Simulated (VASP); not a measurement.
# Te2Mo in VASP: a series of runs

Te2Mo is run at these levels: PBE+D3(BJ); tasks: single point.

All numbers are computed with VASP 6.6.1; they aren't measurements. Logs are shortened: lines on timing, memory, paths and dates and some standing lists are left out, and cuts for length are marked.

### Step 1. The cell of the first run

The cell holds a slab with vacuum, 3 atoms: a = 3.504 Å, b = 3.504 Å, c = 33.270 Å, α = 90.00°, β = 90.00°, γ = 120.00°.

### Step 2. Single point, PBE+D3(BJ), non-collinear spin, zero start, spin-orbit coupling

Input file INCAR:

```
SYSTEM = Te2Mo
PREC     = Accurate       ! precision mode
ENCUT    = 520            ! plane-wave cutoff, eV
EDIFF    = 1E-6           ! SCF threshold, eV
ISMEAR   = 0              ! smearing method
SIGMA    = 0.02           ! smearing width, eV
LREAL    = .FALSE.        ! projectors in reciprocal space
LASPH    = .TRUE.         ! aspherical terms in the spheres
NELM     = 150            ! most SCF steps
ALGO     = Normal         ! electronic algorithm
ISIF     = 2              ! what is computed and relaxed
LWAVE    = .FALSE.        ! write WAVECAR
LCHARG   = .TRUE.         ! write CHGCAR
LNONCOLLINEAR= .TRUE.         ! non-collinear magnetism
MAGMOM   = 0 0 0 0 0 0 0 0 0 ! initial moments
LORBIT   = 11             ! projections on sites
LSORBIT  = .TRUE.         ! spin-orbit coupling
GGA_COMPAT= .FALSE.      
LORBMOM  = .TRUE.       
LMAXMIX  = 4              ! l up to which the mixer works
LDIPOL   = .TRUE.       
IDIPOL   = 3            
DIPOL    = 0.5 0.5 0.500
GGA      = PE             ! functional
IVDW     = 12             ! dispersion correction
LVHAR    = .TRUE.       
LVACPOTAV= .TRUE.       
NBANDS   = 39             ! bands
```

Input file KPOINTS:

```
regular mesh
0
G
  9 9 1
  0 0 0
```

Input file POSCAR:

```
Te2Mo
1.0
    3.5038241256      0.0000000000      0.0000000000
   -1.7519120628      3.0344007031      0.0000000000
    0.0000000000      0.0000000000     33.2702847815
Te Mo
2 1
Direct
    0.3333333333      0.6666666667      0.4453867173
    0.3333333333      0.6666666667      0.5546132827
    0.6666666667      0.3333333333      0.5000000000
```

Potentials or basis: VASP PAW PBE potentials, release 64 (Te, Mo_sv).

The run is started by

```sh
$ cat potpaw_PBE.64/Te/POTCAR potpaw_PBE.64/Mo_sv/POTCAR > POTCAR
$ mpirun -np 1 vasp_ncl > vasp.out
```

OUTCAR:

```text
SYSTEM = Te2Mo
   PREC = Accurate
   ENCUT = 520
   EDIFF = 1E-6
   ISMEAR = 0
   LREAL = .FALSE.
   LASPH = .TRUE.
   NELM = 150
   ISIF = 2
   LNONCOLLINEAR = .TRUE.
   LORBIT = 11
   LSORBIT = .TRUE.
   GGA = PE
   IVDW = 12
 IVDW          = 12

 ion  position               nearest neighbor table
   1  0.333  0.667  0.445-   3 2.72   3 2.72   3 2.72   2 3.63
   2  0.333  0.667  0.555-   3 2.72   3 2.72   3 2.72   1 3.63
   3  0.667  0.333  0.500-   1 2.72   2 2.72   1 2.72   2 2.72   1 2.72   2 2.72

  LATTYP: Found a hexagonal cell.
 ALAT       =     3.5038241256
 C/A-ratio  =     9.4954208855

  Lattice vectors:

 A1 = (   3.5038241256,   0.0000000000,   0.0000000000)
 A2 = (  -1.7519120628,   3.0344007031,   0.0000000000)
 A3 = (   0.0000000000,   0.0000000000,  33.2702847815)

Analysis of symmetry for initial positions (statically):
=====================================================================
 Subroutine PRICEL returns:
 Original cell was already a primitive cell.

 Routine SETGRP: Setting up the symmetry group for a
 hexagonal supercell.

 Subroutine GETGRP returns: Found 12 space group operations
 (whereof 12 operations were pure point group operations)
 out of a pool of 24 trial point group operations.

The static configuration has the point symmetry D_3h.

Analysis of symmetry for dynamics (positions and initial velocities):
=====================================================================
 Subroutine PRICEL returns:
 Original cell was already a primitive cell.

 Routine SETGRP: Setting up the symmetry group for a
 hexagonal supercell.

 Subroutine GETGRP returns: Found 12 space group operations
 (whereof 12 operations were pure point group operations)
 out of a pool of 24 trial point group operations.

The dynamic configuration has the point symmetry D_3h.

Analysis of structural, dynamic, and magnetic symmetry:
=====================================================================
 Subroutine PRICEL returns:
 Original cell was already a primitive cell.

 Routine SETGRP: Setting up the symmetry group for a
 hexagonal supercell.

 Subroutine GETGRP returns: Found 12 space group operations
 (whereof 12 operations were pure point group operations)
 out of a pool of 24 trial point group operations.

The overall configuration has the point symmetry D_3h.

 Subroutine INISYM returns: Found 12 space group operations
 (whereof 12 operations are pure point group operations),
 and found     1 'primitive' translations

----------------------------------------------------------------------------------------

                                     Primitive cell

  volume of cell :     353.7299

  direct lattice vectors                    reciprocal lattice vectors
     3.503824126  0.000000000  0.000000000     0.285402453  0.164777183  0.000000000
    -1.751912063  3.034400703  0.000000000     0.000000000  0.329554366  0.000000000
     0.000000000  0.000000000 33.270284782     0.000000000  0.000000000  0.030056851

  length of vectors
     3.503824126  3.503824126 33.270284782     0.329554366  0.329554366  0.030056851

  position of ions in fractional coordinates (direct lattice)
     0.333333333  0.666666667  0.445386717
     0.333333333  0.666666667  0.554613283
     0.666666667  0.333333333  0.500000000

  ion indices of the primitive-cell ions
   primitive index   ion index
                 1           1
                 2           2
                 3           3

----------------------------------------------------------------------------------------

 KPOINTS: regular mesh

Automatic generation of k-mesh.
 Grid dimensions read from file:
 generate k-points for:    9    9    1

 Generating k-lattice:

  Cartesian coordinates                     Fractional coordinates (reciprocal lattice)
     0.031711384  0.018308576  0.000000000     0.111111111 -0.000000000  0.000000000
[... 98 lines left out ...]

 number of electron      26.0000002 magnetization      -0.0000000     -0.0000000     -0.0000000

 dipolmoment           0.000000      0.000000     -0.000000 electrons x Angstroem

 Free energy of the ion-electron system (eV)
  ---------------------------------------------------
  ext. energy  EPLUGINS =         0.00000000
  ---------------------------------------------------
  free energy    TOTEN  =       -18.30758126 eV

  energy without entropy =      -18.30758126  energy(sigma->0) =      -18.30758126

 E-fermi :  -1.8415     XC(G=0):  -2.5633

 val. band max:       -1.9885350295   @ k =   0.3333   0.3333   0.0000
 cond. band min:      -0.9327920258   @ k =   0.3333   0.3333   0.0000
 fundamental gap:      1.0557430037
 Fermi energy:        -1.8414779440

 k-point     1 :       0.0000    0.0000    0.0000
  band No.  band energies     occupation
      1     -62.7523      1.00000
      2     -62.7523      1.00000
      3     -38.4669      1.00000
      4     -38.4669      1.00000
      5     -36.0902      1.00000
      6     -36.0902      1.00000
[... 768 lines left out ...]
     37       3.0353      0.00000
     38       3.0590      0.00000
 [bands above 38 left out]

------------------------ aborting loop because EDIFF is reached ----------------------------------------

 Edisp (eV)   -1.20191

 E8    (eV) :    -0.5851

  FORCE on cell =-STRESS in cart. coord.  units (eV):
  Direction    XX          YY          ZZ          XY          YZ          ZX
  --------------------------------------------------------------------------------------
  -------------------------------------------------------------------------------------
  Total       0.05173     0.05173     0.09786     0.00000     0.00000     0.00000
  in kB       0.23429     0.23429     0.44323     0.00000     0.00000     0.00000
  external pressure =        0.30 kB  Pullay stress =        0.00 kB

 VOLUME and BASIS-vectors are now :
 -----------------------------------------------------------------------------
  energy-cutoff  :      520.00
  volume of cell :      353.73
      direct lattice vectors                 reciprocal lattice vectors
     3.503824126  0.000000000  0.000000000     0.285402453  0.164777183  0.000000000
    -1.751912063  3.034400703  0.000000000     0.000000000  0.329554366  0.000000000
     0.000000000  0.000000000 33.270284782     0.000000000  0.000000000  0.030056851

 POSITION                                       TOTAL-FORCE (eV/Angst)
 -----------------------------------------------------------------------------------
     -0.00000      2.02293     14.81814         0.000000      0.000000     -0.029878
     -0.00000      2.02293     18.45214         0.000000      0.000000      0.029878
      1.75191      1.01147     16.63514        -0.000000      0.000000      0.000000
 -----------------------------------------------------------------------------------
    total drift:                               -0.000000      0.000000     -0.000000

  FREE ENERGIE OF THE ION-ELECTRON SYSTEM (eV)
  ---------------------------------------------------
  free  energy   TOTEN  =       -19.5094877580 eV

  energy  without entropy=      -19.5094877580  energy(sigma->0) =      -19.50948776

 vacuum level on the upper side and lower side of the slab         2.718         2.718

 orbital moment (x)

 # of ion     p       d       tot
 ----------------------------------------
  1        -0.000  -0.000  -0.000
  2         0.000   0.000   0.000
  3         0.000  -0.000  -0.000
 ----------------------------------------
            0.000  -0.000   0.000

 orbital moment (y)

 # of ion     p       d       tot
 ----------------------------------------
  1        -0.000   0.000   0.000
  2         0.000  -0.000   0.000
  3         0.000  -0.000  -0.000
 ----------------------------------------
            0.000  -0.000   0.000

 orbital moment (z)

 # of ion     p       d       tot
 ----------------------------------------
  1         0.000  -0.000  -0.000
  2         0.000   0.000   0.000
  3         0.000   0.000   0.000
 ----------------------------------------
            0.000   0.000   0.000

 Spin-Orbit-Coupling matrix elements

 Ion:    1  E_soc:     -0.1987789
 l=   1
     0.0000000    -0.0329221    -0.0331446
    -0.0329221     0.0000000    -0.0329221
    -0.0331446    -0.0329221     0.0000000
 l=   2
     0.0000000    -0.0000264     0.0000000    -0.0000264    -0.0001584
    -0.0000264     0.0000000    -0.0000855     0.0000345    -0.0000264
     0.0000000    -0.0000855     0.0000000    -0.0000855     0.0000000
    -0.0000264     0.0000345    -0.0000855     0.0000000    -0.0000264
    -0.0001584    -0.0000264     0.0000000    -0.0000264     0.0000000
 l=   3
     0.0000000     0.0000000     0.0000000     0.0000000     0.0000000     0.0000000     0.0000000
     0.0000000     0.0000000     0.0000000     0.0000000     0.0000000     0.0000000     0.0000000
     0.0000000     0.0000000     0.0000000     0.0000000     0.0000000     0.0000000     0.0000000
     0.0000000     0.0000000     0.0000000     0.0000000     0.0000000     0.0000000     0.0000000
[... 29 lines left out ...]
 l=   2
     0.0000000    -0.0005341     0.0000000    -0.0005341    -0.0042235
    -0.0005341     0.0000000    -0.0020846    -0.0005705    -0.0005341
     0.0000000    -0.0020846     0.0000000    -0.0020846     0.0000000
    -0.0005341    -0.0005705    -0.0020846     0.0000000    -0.0005341
    -0.0042235    -0.0005341     0.0000000    -0.0005341     0.0000000
 l=   3
     0.0000000     0.0000000     0.0000000     0.0000000     0.0000000     0.0000000     0.0000000
     0.0000000     0.0000000     0.0000000     0.0000000     0.0000000     0.0000000     0.0000000
     0.0000000     0.0000000     0.0000000     0.0000000     0.0000000     0.0000000     0.0000000
     0.0000000     0.0000000     0.0000000     0.0000000     0.0000000     0.0000000     0.0000000
     0.0000000     0.0000000     0.0000000     0.0000000     0.0000000     0.0000000     0.0000000
     0.0000000     0.0000000     0.0000000     0.0000000     0.0000000     0.0000000     0.0000000
     0.0000000     0.0000000     0.0000000     0.0000000     0.0000000     0.0000000     0.0000000

 total charge

# of ion       s       p       d       tot
------------------------------------------
    1        1.384   1.984   0.062   3.430
    2        1.384   1.984   0.062   3.430
    3        2.253   6.149   3.988  12.389
--------------------------------------------------
tot          5.020  10.117   4.111  19.248

 magnetization (x)

# of ion       s       p       d       tot
------------------------------------------
    1        0.000   0.000   0.000   0.000
    2        0.000  -0.000   0.000  -0.000
    3        0.000   0.000  -0.000  -0.000
--------------------------------------------------
tot          0.000   0.000  -0.000  -0.000

 magnetization (y)

# of ion       s       p       d       tot
------------------------------------------
    1        0.000  -0.000   0.000  -0.000
    2        0.000  -0.000   0.000  -0.000
    3       -0.000   0.000   0.000  -0.000
--------------------------------------------------
tot         -0.000  -0.000   0.000  -0.000

 magnetization (z)

# of ion       s       p       d       tot
------------------------------------------
    1        0.000   0.000   0.000   0.000
    2        0.000   0.000  -0.000  -0.000
    3        0.000  -0.000   0.000   0.000
--------------------------------------------------
tot          0.000  -0.000  -0.000   0.000
```

It took 37 min on 1 thread of Intel Xeon Platinum 8259CL at 2.50GHz (Skylake/Cascade Lake), shared host; peak memory 1.4 GiB.

Results:

```yaml
Free_energy: -19.5095 eV
Largest_force: 0.030 eV/Å
Net_moment: 0.00 μB per cell
Valence_electrons_inside_the_program's_atomic_spheres: Te 3.43; Mo 12.39
Dispersion_energy_per_atom: -0.401 eV
```

Forces on the atoms (eV/Å):
```
Te   0.000  0.000 -0.030
Te   0.000  0.000  0.030
Mo   0.000  0.000  0.000
```

Moments on the atoms (μB; x, y, z):
```
Te  0.00 0.00 0.00
Te  0.00 0.00 0.00
Mo  0.00 0.00 0.00
```

### Step 3. Single point, PBE+D3(BJ), non-collinear spin, zero start, spin-orbit coupling

Input file INCAR:

```
PREC     = Accurate       # precision mode
ENCUT    = 520            # plane-wave cutoff, eV
EDIFF    = 1E-7           # SCF threshold, eV
ISMEAR   = 0              # smearing method
SIGMA    = 0.02           # smearing width, eV
LREAL    = F              # projectors in reciprocal space
LASPH    = T              # aspherical terms in the spheres
NELM     = 150            # most SCF steps
ALGO     = Normal         # electronic algorithm
ISIF     = 2              # what is computed and relaxed
LWAVE    = F              # write WAVECAR
LCHARG   = T              # write CHGCAR
MAGMOM   = 0 0 0 0 0 0 0 0 0 # initial moments
LORBIT   = 11             # projections on sites
LSORBIT  = T              # spin-orbit coupling
GGA_COMPAT= F            
LORBMOM  = T            
LMAXMIX  = 4              # l up to which the mixer works
LDIPOL   = T            
IDIPOL   = 3            
DIPOL    = 0.5 0.5 0.500
GGA      = PE             # functional
IVDW     = 12             # dispersion correction
LVHAR    = T            
LVACPOTAV= T            
NBANDS   = 39             # bands
```

Input file KPOINTS:

```
regular mesh
0
Gamma
  9 9 1
```

POSCAR is that of step 2.

Potentials or basis: VASP PAW PBE potentials, release 64 (Te, Mo_sv).

The run is started by

```sh
$ cat potpaw_PBE.64/Te/POTCAR potpaw_PBE.64/Mo_sv/POTCAR > POTCAR
$ mpirun -np 1 vasp_ncl > vasp.out
```

Run time: 36 min. Hardware: 1 thread of Intel Xeon Platinum 8259CL at 2.50GHz (Skylake/Cascade Lake), shared host; peak memory 1.4 GiB.

It converged, with:

| Property | Result |
| --- | --- |
| Free energy | -19.5095 eV |
| Largest force | 0.030 eV/Å |
| Net moment | 0.00 μB per cell |
| Valence electrons inside the program's atomic spheres | Te 3.43; Mo 12.39 |
| Dispersion energy per atom | -0.401 eV |
| Work function of the upper face | 4.56 eV |
| Work function of the lower face | 4.56 eV |

Forces on the atoms (eV/Å):
```
Te   0.000  0.000 -0.030
Te   0.000  0.000  0.030
Mo   0.000  0.000  0.000
```

Moments on the atoms (μB; x, y, z):
```
Te  0.00 0.00 0.00
Te  0.00 0.00 0.00
Mo  0.00 0.00 0.00
```
